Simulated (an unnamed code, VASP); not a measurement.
One calculation of SnGe2, two programs

```xyz
6
Lattice="3.9755 0.0000 0.0000 -1.9877 3.4428 0.0000 0.0000 0.0000 9.7378" Properties=species:S:1:pos:R:3 pbc="T T T"
Sn    0.0000    0.0000    8.5206
Sn    0.0000    0.0000    1.2172
Ge    0.0000    2.2952    5.2747
Ge    1.9877    1.1476    2.0287
Ge    1.9877    1.1476    4.4632
Ge    0.0000    2.2952    7.7091
```

Alike in both runs: task relaxation of cell and atoms; functional PBE; k mesh 6 × 6 × 2; occupations gaussian, width 0.1 eV; no spin polarisation.

|  | VASP | unnamed code |
| --- | --- | --- |
| version | VASP 6.6.1 | unnamed code |
| potentials or method | VASP PAW PBE potentials, release 64 (Sn_d, Ge_d), cutoff 600 eV | scalar-relativistic, plane waves, PAW |
| valence electrons in the cell | 84 | 84 |

```tsv
	VASP	unnamed code	unnamed code less VASP
gap on the k mesh at the Fermi level, each at its own relaxed structure (eV)	none	none	-
relaxed volume (Å³/atom)	28.03	27.91	-0.125
relaxed length of the cell vector where the two differ most in proportion (Å)	4.308	4.298	-0.0101
```

A gap of «none» marks a metal or a gap that the smearing closes.

Noted on VASP's run: the volume moved by over 15 %.

Cost of the runs:

- unnamed code: 34 s of wall time on 1 thread of an Intel Xeon Platinum 8488C (Sapphire Rapids), started by `dft run input.yaml --threads 1 --pin off --max-ram 2560MiB --backend cpu --events-out ev --progress --plain --runs-dir out`.

Each time is that of a single run on a host shared with other jobs, which can slow it. The unnamed code's time covers its whole relaxation, of 7 steps. The unnamed code was a development build. These times show the scale of the cost.
